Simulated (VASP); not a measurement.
# Cs4GaSn3I12 in VASP: relaxation of the atoms with PBEsol

Aim: the relaxation of the atoms of Cs4GaSn3I12 with PBEsol.

Everything below comes from runs of VASP 6.6.1. Logs are shortened: lines on timing, memory, paths and dates and some standing lists are left out, and cuts for length are marked.

### Step 1. The cell of the first run

The cell holds a repeated cell, 40 atoms: a = 12.314 Å, b = 12.314 Å, c = 12.314 Å, α = 90.00°, β = 90.00°, γ = 90.00°.

### Step 2. Relaxation of the atoms, PBEsol

Contents of INCAR:

```
SYSTEM = Cs4GaSn3I12
ALGO = Normal
EDIFF = 1E-7
EDIFFG = -0.03
ENCUT = 450
GGA = PS
GGA_COMPAT = .FALSE.
IBRION = 2
ISIF = 2
ISMEAR = -1
ISYM = -1
KPAR = 1
LASPH = .TRUE.
LCHARG = .FALSE.
LREAL = Auto
LWAVE = .FALSE.
NELM = 120
NELMIN = 4
NSW = 100
PREC = Accurate
SIGMA = 0.05
```

Contents of KPOINTS:

```
explicit points
1
Reciprocal
  0.25000000   0.25000000   0.25000000 1
```

Contents of POSCAR:

```
Cs4GaSn3I12
1.0
   12.3144620000      0.0000000000      0.0000000000
    0.0000000000     12.3144620000      0.0000000000
    0.0000000000      0.0000000000     12.3144620000
Cs Ga Sn I
8 2 6 24
Direct
    0.0001550000      0.9992040000      0.9981930000
    0.9992230000      0.0004780000      0.4999470000
    0.0006330000      0.4981830000      0.0003230000
    0.9996130000      0.5008540000      0.5004100000
    0.4986850000      0.0008370000      0.9997520000
    0.4987830000      0.9996660000      0.5027140000
    0.4998230000      0.4979740000      0.0024600000
    0.5026160000      0.4986450000      0.4983180000
    0.2484350000      0.2485130000      0.2496590000
    0.7485310000      0.7477120000      0.7508240000
    0.2513860000      0.2521340000      0.7481450000
    0.2500060000      0.7488630000      0.2481290000
    0.2528040000      0.7485790000      0.7512080000
    0.7503560000      0.2476050000      0.2496300000
    0.7537400000      0.2492430000      0.7501680000
    0.7477180000      0.7542500000      0.2477430000
    0.2499020000      0.2464720000      0.9998660000
    0.2507110000      0.2514180000      0.5019360000
    0.2463420000      0.7510920000      0.9988340000
    0.2489010000      0.7487560000      0.4983030000
    0.7512040000      0.2495930000      0.9997110000
    0.7501230000      0.2512580000      0.4985210000
    0.7474720000      0.7491350000      0.9977690000
    0.7501710000      0.7521510000      0.4975920000
    0.0016240000      0.2531410000      0.2487300000
    0.0010440000      0.2488630000      0.7507780000
    0.9995150000      0.7511950000      0.2522410000
    0.0002370000      0.7499990000      0.7512710000
    0.5012250000      0.2481230000      0.2515000000
    0.4973670000      0.2522720000      0.7509830000
    0.5027170000      0.7503580000      0.2519320000
    0.5007150000      0.7509830000      0.7511430000
    0.2518940000      0.9979380000      0.2505050000
    0.2515660000      0.0026060000      0.7487000000
    0.2507280000      0.5013640000      0.2509690000
    0.2464750000      0.4963200000      0.7486160000
    0.7502300000      0.9999400000      0.2512510000
    0.7509330000      0.9994170000      0.7499480000
    0.7501000000      0.4989080000      0.2514550000
    0.7487860000      0.4992990000      0.7493550000
```

Potentials or basis: VASP PAW PBE potentials, release 64 (Cs_sv, Ga_d, Sn_d, I).

Command:

```sh
cat potpaw_PBE.64/Cs_sv/POTCAR potpaw_PBE.64/Ga_d/POTCAR potpaw_PBE.64/Sn_d/POTCAR potpaw_PBE.64/I/POTCAR > POTCAR
mpirun -np 4 vasp_std > vasp.out
```

OUTCAR:

```text
SYSTEM = Cs4GaSn3I12
   EDIFF = 1E-7
   EDIFFG = -0.03
   ENCUT = 450
   GGA = PS
   IBRION = 2
   ISIF = 2
   ISMEAR = -1
   ISYM = -1
   LASPH = .TRUE.
   LREAL = Auto
   NELM = 120
   NELMIN = 4
   NSW = 100
   PREC = Accurate

 ion  position               nearest neighbor table
   1  0.000  0.999  0.998-
   2  0.999  0.000  0.500-
   3  0.001  0.498  0.000-
   4  1.000  0.501  0.500-
   5  0.499  0.001  1.000-
   6  0.499  1.000  0.503-
   7  0.500  0.498  0.002-
   8  0.503  0.499  0.498-
   9  0.248  0.249  0.250-  25 3.04  17 3.08  33 3.09  18 3.11  29 3.11  35 3.11
  10  0.749  0.748  0.751-  23 3.04  32 3.05  40 3.06  28 3.10  38 3.10  24 3.12
  11  0.251  0.252  0.748-  36 3.01  30 3.03  18 3.03  34 3.07  26 3.08  17 3.10
  12  0.250  0.749  0.248-  35 3.05  33 3.07  19 3.07  20 3.08  27 3.09  31 3.11
  13  0.253  0.749  0.751-  19 3.05  32 3.05  36 3.11  28 3.11  20 3.11  34 3.13
  14  0.750  0.248  0.250-  37 3.05  22 3.07  29 3.07  21 3.08  39 3.09  25 3.10
  15  0.754  0.249  0.750-  26 3.05  21 3.07  38 3.08  40 3.08  22 3.10  30 3.16
  16  0.748  0.754  0.248-  31 3.02  37 3.03  24 3.08  23 3.08  27 3.10  39 3.14
  17  0.250  0.246  1.000-   9 3.08  11 3.10
[... 21 lines left out ...]
  39  0.750  0.499  0.251-  14 3.09  16 3.14
  40  0.749  0.499  0.749-  10 3.06  15 3.08

IMPORTANT INFORMATION: All symmetrisations will be switched off!
NOSYMM: (Re-)initialisation of all symmetry stuff for point group C_1.

----------------------------------------------------------------------------------------

                                     Primitive cell

  volume of cell :    1867.4386

  direct lattice vectors                    reciprocal lattice vectors
    12.314462000  0.000000000  0.000000000     0.081205334  0.000000000  0.000000000
     0.000000000 12.314462000  0.000000000     0.000000000  0.081205334  0.000000000
     0.000000000  0.000000000 12.314462000     0.000000000  0.000000000  0.081205334

  length of vectors
    12.314462000 12.314462000 12.314462000     0.081205334  0.081205334  0.081205334

  position of ions in fractional coordinates (direct lattice)
     0.000155000  0.999204000  0.998193000
     0.999223000  0.000478000  0.499947000
     0.000633000  0.498183000  0.000323000
     0.999613000  0.500854000  0.500410000
     0.498685000  0.000837000  0.999752000
     0.498783000  0.999666000  0.502714000
[... 32 lines left out ...]
     0.750100000  0.498908000  0.251455000
     0.748786000  0.499299000  0.749355000

  ion indices of the primitive-cell ions
   primitive index   ion index
                 1           1
[... 76 lines left out ...]
   ISYM   =     -1    0-nonsym 1-usesym 2-fastsym
   POTIM  = 0.5000    time-step for ionic-motion
   TEBEG  =    0.0;   TEEND  =   0.0 temperature during run
   PSTRESS=    0.0 pullay stress
   NELECT =     350.0000    total number of electrons
   NUPDOWN=      -1.0000    fix difference up-down
   EMIN   =  10.00;   EMAX   =-10.00  energy-range for DOS
   EFERMI =   0.00;   METHOD = LEGACY
   ISMEAR =    -1;   SIGMA  =   0.05  broadening in eV -4-tet -1-fermi 0-gaus
   EFERMI_NEDOS =   21; number of points for ismear=-14 and -15
   IALGO  =     38    algorithm
   IMIX   =      4    mixing-type and parameters
     AMIX     =   0.40;   BMIX     =  1.00
     AMIX_MAG =   1.60;   BMIX_MAG =  1.00
  volume/ion in A,a.u.               =      46.69       315.05
  Fermi-wavevector in a.u.,A,eV,Ry     =   0.936876  1.770439 11.942330  0.877736
  Thomas-Fermi vector in A             =   2.063930
   LORBIT       =      0    0 simple, 1 ext, 2 COOP (PROOUT), +10 PAW based schemes
   GGA     = PS    functional components
   LHFCALC =     F    Hartree Fock is set to
   AEXX    =    0.0000 exact exchange contribution
   IVDW    =     0    specifies the selected vdW correction
   LEPSILON=     F    determine dielectric tensor
   LRPA    =     F    only Hartree local field effects (RPA)
 conjugate gradient relaxation of ions
 non-spin polarized calculation
  energy-cutoff  :      450.00
  volume of cell :     1867.44
 maximum number of plane-waves:     40441
 NGX is ok and might be reduce to    90

--------------------------------------- Ionic step        1  -------------------------------------------

 number of electron     349.9999996 magnetization

 Free energy of the ion-electron system (eV)
  ---------------------------------------------------
  ext. energy  EPLUGINS =         0.00000000
  ---------------------------------------------------
  free energy    TOTEN  =      -117.72056968 eV

  energy without entropy =     -117.61405940  energy(sigma->0) =     -117.66731454

------------------------ aborting loop because EDIFF is reached ----------------------------------------

  FORCE on cell =-STRESS in cart. coord.  units (eV):
  Direction    XX          YY          ZZ          XY          YZ          ZX
  --------------------------------------------------------------------------------------
  -------------------------------------------------------------------------------------
  Total      -10.2874156     -9.9744401    -10.3216866     -0.7276855     -0.7129771     -0.7328133
  in kB       -8.8261344     -8.5576157     -8.8555374     -0.6243211     -0.6117019     -0.6287205
  external PRESSURE =      -8.7464292 kB  Pullay stress =       0.0000000 kB
[... 431 lines left out ...]
--------------------------------------- Ionic step        7  -------------------------------------------

 number of electron     349.9999941 magnetization

 Free energy of the ion-electron system (eV)
  ---------------------------------------------------
  ext. energy  EPLUGINS =         0.00000000
  ---------------------------------------------------
  free energy    TOTEN  =      -117.83718877 eV

  energy without entropy =     -117.70588486  energy(sigma->0) =     -117.77153681

 E-fermi :   1.8549     XC(G=0):  -7.7591

 val. band max:        1.8270516578   @ k =   0.2500   0.2500   0.2500
 cond. band min:       1.8827006398   @ k =   0.2500   0.2500   0.2500
 fundamental gap:      0.0556489820
 Fermi energy:         1.8548888494

 k-point     1 :       0.2500    0.2500    0.2500
  band No.  band energies     occupation
      1     -19.4601      2.00000
      2     -19.4546      2.00000
      3     -19.4540      2.00000
      4     -19.4500      2.00000
      5     -19.4495      2.00000
      6     -19.4483      2.00000
[... 179 lines left out ...]
    186       4.5745      0.00000
    187       4.7059      0.00000
 [bands above 187 left out]

------------------------ aborting loop because EDIFF is reached ----------------------------------------

  FORCE on cell =-STRESS in cart. coord.  units (eV):
  Direction    XX          YY          ZZ          XY          YZ          ZX
  --------------------------------------------------------------------------------------
  -------------------------------------------------------------------------------------
  Total      -11.4748613    -11.4602219    -11.4722810     -0.7623606     -0.7536244     -0.7516110
  in kB       -9.8449088     -9.8323489     -9.8426951     -0.6540707     -0.6465755     -0.6448480
  external PRESSURE =      -9.8399843 kB  Pullay stress =       0.0000000 kB
[... 55 lines left out ...]
  FREE ENERGIE OF THE ION-ELECTRON SYSTEM (eV)
  ---------------------------------------------------
  free  energy   TOTEN  =      -117.8371887657 eV

  energy  without entropy=     -117.7058848574  energy(sigma->0) =     -117.77153681

 reached required accuracy - stopping structural energy minimisation
```

CONTCAR:

```text
Cs4GaSn3I12
   1.00000000000000
    12.3144620000000007    0.0000000000000000    0.0000000000000000
     0.0000000000000000   12.3144620000000007    0.0000000000000000
     0.0000000000000000    0.0000000000000000   12.3144620000000007
  Cs              Ga              Sn              I
     8     2     6    24
Direct
     0.0003328487353588    0.9990987902225867    0.9980353490491756
     0.9992523329713052    0.9999915480675792    0.5000956275386609
     0.0006606575048755    0.4983316736439959    0.0004015241628808
     0.9996290483005478    0.5012029354774149    0.5002928287408935
     0.4985422753567595    0.0009865095669875    0.9998574175289648
     0.4988201415563154    0.9995957473920990    0.5024658963935208
[... 32 lines left out ...]
     0.7494591507936911    0.5004806342715237    0.2510581348840379
     0.7500505557615659    0.5053063799414813    0.7497341783207602

  0.00000000E+00  0.00000000E+00  0.00000000E+00
  0.00000000E+00  0.00000000E+00  0.00000000E+00
  0.00000000E+00  0.00000000E+00  0.00000000E+00
  0.00000000E+00  0.00000000E+00  0.00000000E+00
  0.00000000E+00  0.00000000E+00  0.00000000E+00
  0.00000000E+00  0.00000000E+00  0.00000000E+00
[... 32 lines left out ...]
  0.00000000E+00  0.00000000E+00  0.00000000E+00
  0.00000000E+00  0.00000000E+00  0.00000000E+00
```

Run time: 20 min. Hardware: 4 MPI ranks of Intel Xeon Platinum 8559C (Emerald Rapids), shared host; peak memory 0.6 GiB.

Results:

| Item | Value |
| --- | --- |
| Free energy | -117.8372 eV |
| Energy gained by relaxing | 2.9 meV/atom |
| Ionic steps | 7 |
| Pressure after relaxing | -1.0 GPa |
| Largest force after relaxing | 0.029 eV/Å |

Forces in eV/Å, atoms in the order of the input:
```
Cs  -0.001 -0.001  0.000
Cs   0.001 -0.003  0.000
Cs   0.000  0.002  0.000
Cs   0.003  0.001  0.000
Cs   0.002 -0.003  0.002
Cs   0.001 -0.003 -0.004
Cs   0.002  0.002 -0.001
Cs  -0.004  0.002  0.001
Ga   0.000  0.003  0.003
Ga  -0.011 -0.007  0.005
Sn  -0.021 -0.010 -0.010
Sn  -0.012 -0.006  0.015
Sn   0.009  0.013 -0.006
Sn  -0.001  0.004 -0.001
Sn  -0.006  0.002  0.009
Sn   0.014 -0.014  0.008
I    0.018  0.020 -0.010
I   -0.008 -0.012  0.009
I    0.005  0.011 -0.001
I    0.013 -0.003  0.005
I    0.005 -0.004  0.000
I   -0.007  0.002  0.001
I    0.002 -0.003  0.024
I    0.008  0.003  0.010
I   -0.015  0.001  0.017
I    0.004 -0.007  0.010
I   -0.005 -0.001 -0.020
I   -0.007 -0.005 -0.017
I    0.005  0.001 -0.017
I    0.004  0.002 -0.011
I    0.003 -0.012 -0.006
I   -0.023  0.006 -0.002
I    0.005 -0.007  0.014
I   -0.014 -0.009  0.015
I   -0.001  0.016 -0.020
I    0.026 -0.006 -0.002
I    0.009  0.014 -0.017
I   -0.012  0.012 -0.014
I   -0.010 -0.012  0.001
I    0.021  0.007  0.012
```

Stress tensor (GPa, compression positive):
```
-0.98 -0.07 -0.06
-0.07 -0.98 -0.06
-0.06 -0.06 -0.98
```

Step by step:
| step | energy change (eV) | largest force (eV/Å) | pressure (GPa) |
| --- | --- | --- | --- |
| 1 | 0.0000 | 0.2483 | -0.87 |
| 2 | -0.0339 | 0.2025 | -0.89 |
| 3 | -0.0946 | 0.1156 | -0.94 |
| 4 | -0.1017 | 0.0993 | -0.96 |
| 5 | -0.1096 | 0.0729 | -0.97 |
| 6 | -0.1160 | 0.0386 | -0.99 |
| 7 | -0.1166 | 0.0292 | -0.98 |

Final structure:
```
Cs Ga Sn I
1.0
    12.31446    0.00000    0.00000
     0.00000   12.31446    0.00000
     0.00000    0.00000   12.31446
Cs Ga Sn I
8 2 6 24
Direct
  0.00033 0.99910 0.99804
  0.99925 0.99999 0.50010
  0.00066 0.49833 0.00040
  0.99963 0.50120 0.50029
  0.49854 0.00099 0.99986
  0.49882 0.99960 0.50247
  0.49997 0.49782 0.00259
  0.50258 0.49868 0.49815
  0.24862 0.24850 0.24897
  0.74995 0.74794 0.75051
  0.25123 0.24999 0.74934
  0.25009 0.74923 0.24935
  0.24974 0.74931 0.74945
  0.74975 0.24997 0.24989
  0.75106 0.24856 0.74965
  0.74968 0.75059 0.24978
  0.25081 0.24801 0.00568
  0.24987 0.25017 0.49533
  0.24701 0.75111 0.99972
  0.24982 0.74861 0.49964
  0.75117 0.24927 0.99990
  0.74997 0.25103 0.49991
  0.74753 0.74878 0.99347
  0.75069 0.75182 0.50384
  0.00648 0.25275 0.24997
  0.00042 0.24845 0.75107
  0.99993 0.75137 0.25062
  0.99520 0.74967 0.74982
  0.49626 0.24832 0.25023
  0.50046 0.25209 0.75041
  0.49980 0.74974 0.25133
  0.50563 0.75104 0.75118
  0.25187 0.00531 0.25140
  0.25087 0.00013 0.74916
  0.25050 0.49466 0.24937
  0.24778 0.50009 0.74908
  0.75118 0.00012 0.24978
  0.74981 0.99523 0.74898
  0.74946 0.50048 0.25106
  0.75005 0.50531 0.74973
```

Caveat: the PAW data sets were made with another functional, which shifts forces and pressure a little; spin-orbit coupling is left out, which moves the levels of the heavy elements.
